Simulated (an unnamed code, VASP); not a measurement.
**TaN: VASP beside the unnamed code**

```
CELL_PARAMETERS angstrom
0.08932 2.23300 2.23300
2.23300 0.08932 2.23300
2.23300 2.23300 0.08932
ATOMIC_POSITIONS crystal
Ta 0.50000 0.50000 0.50000
N 0.00000 0.00000 0.00000
```

Alike in both runs: task single point; functional PBEsol; k mesh 20 × 20 × 20; occupations gaussian, width 0.15 eV; no spin polarisation.

|  | VASP | unnamed code |
| --- | --- | --- |
| version | VASP 6.6.1 | unnamed code |
| potentials or method | VASP PAW PBE potentials, release 64 (Ta_sv_GW, N) | scalar-relativistic, plane waves, PAW |
| plane-wave cutoff (eV) | 700 | 520 |
| valence electrons in the cell | 18 | 18 |

VASP gave:

* gap on the k mesh at the Fermi level (eV): none
* pressure (GPa): 0.4
* traceless stress, the component that is largest in VASP (GPa): -2.49

Estimate the unnamed code's values.

gap on the k mesh at the Fermi level (eV): none; pressure (GPa): 0.2; traceless stress, the component that is largest in VASP (GPa): -2.52.

VASP's potentials were made for PBE, not for PBEsol, and the unnamed code warns of the same on its side. A gap of «none» marks a metal or a gap that the smearing closes. With one functional, cell and mesh, what is left measures potentials, basis and numerics.

Neither program's run includes spin-orbit coupling.

Run times:

|  | VASP | unnamed code |
| --- | --- | --- |
| wall time | not given | 10 s |
| run on | 1 core | 1 thread |
| processor | Intel Xeon Platinum 8559C (Emerald Rapids) | AMD EPYC 9R45 (Zen 5) |
| launch command | `mpirun -np 1 vasp_std > vasp.out` | `dft run input.yaml --threads 1 --pin off --max-ram 2048MiB --backend cpu --events-out ev --progress --plain --runs-dir out` |

Each time is that of a single run on a shared host, so it is rough. A time includes anything else that the run computed. The unnamed code was a development build. These times show the scale of the cost.
